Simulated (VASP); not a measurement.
## MnO2: single point with LDA

MnO2:

```
CELL_PARAMETERS angstrom
2.85658 0.00000 0.00000
-1.42829 2.47387 0.00000
0.00000 0.00000 4.60137
ATOMIC_POSITIONS crystal
Mn 0.00000 0.00000 0.50000
O 0.66667 0.33333 0.29371
O 0.33333 0.66667 0.70629
```

```yaml
Program: VASP 6.6.1
Task: single point
Functional: LDA
Potentials_or_basis: VASP PAW LDA potentials, release 64 (Mn_sv, O)
Cutoff: 700 eV
k_mesh: 10 × 10 × 6
Occupations: fermi-dirac, width 0.03 eV
Spin: collinear spin, ferromagnetic start
Starting_moments: "[4.0, 0.0, 0.0] μB"
Dipole_correction: no
Further_INCAR_settings: ALGO = Normal; EDIFF = 1e-06; NBANDS = 24
```

```json
{"Pressure": "-8.7 GPa", "Largest force": "0.530 eV/Å", "Band gap on the k mesh": "0.32 eV (least direct gap 0.36 eV)", "Net moment": "3.00 μB per cell", "Site moments": "Mn +2.68; O +0.06 μB", "Valence electrons inside the program's atomic spheres": "Mn 12.80; O 4.96"}
```

Forces in eV/Å, atoms in the order of the input:
```
Mn   0.000  0.000  0.000
O    0.000  0.000  0.530
O    0.000  0.000 -0.530
```

Stress tensor (GPa, compression positive):
```
-9.89  0.00  0.00
 0.00 -9.89  0.00
 0.00  0.00 -6.33
```

Levels at points of the mesh, in eV from the valence-band top:
Spin up:
```csv
k point,band 12,band 13,band 14,band 15,band 16,band 17,band 18,band 19
"(0.00, 0.00, 0.00)",-1.69,-1.69,-1.43,-0.36,2.64,2.64,6.72,9.95
"(0.50, 0.00, 0.00)",-2.72,-1.77,-1.76,-0.97,1.93,2.55,11.25,12.27
"(0.00, 0.00, 0.50)",-2.36,-1.74,-1.74,-0.04,2.70,2.70,8.74,9.14
"(0.50, 0.00, 0.50)",-2.06,-1.81,-1.77,-1.08,1.94,2.46,10.44,12.57
```
Spin down:
```csv
k point,band 8,band 9,band 10,band 11,band 12,band 13,band 14,band 15,band 16,band 17
"(0.00, 0.00, 0.00)",-5.30,-5.30,-1.55,-1.55,-1.23,0.33,0.33,1.99,4.02,4.02
"(0.50, 0.00, 0.00)",-4.53,-4.46,-3.44,-3.05,-2.51,0.70,1.10,1.43,3.50,3.97
"(0.00, 0.00, 0.50)",-5.28,-4.85,-2.63,-1.59,-1.59,0.32,0.32,2.14,4.07,4.07
"(0.50, 0.00, 0.50)",-4.95,-4.53,-3.26,-2.95,-1.83,0.66,1.09,1.41,3.49,3.90
```

Run time: 3.7 min on 1 thread of Intel(R) Xeon(R) Platinum 8259CL CPU @ 2.50GHz (Skylake/Cascade Lake) (shared host), peak memory 0.24 GiB.

Caveat: the cell stands under tension; a cell with one magnetic atom can't hold antiferromagnetic order, which such compounds often take. A k mesh can miss the band edges.
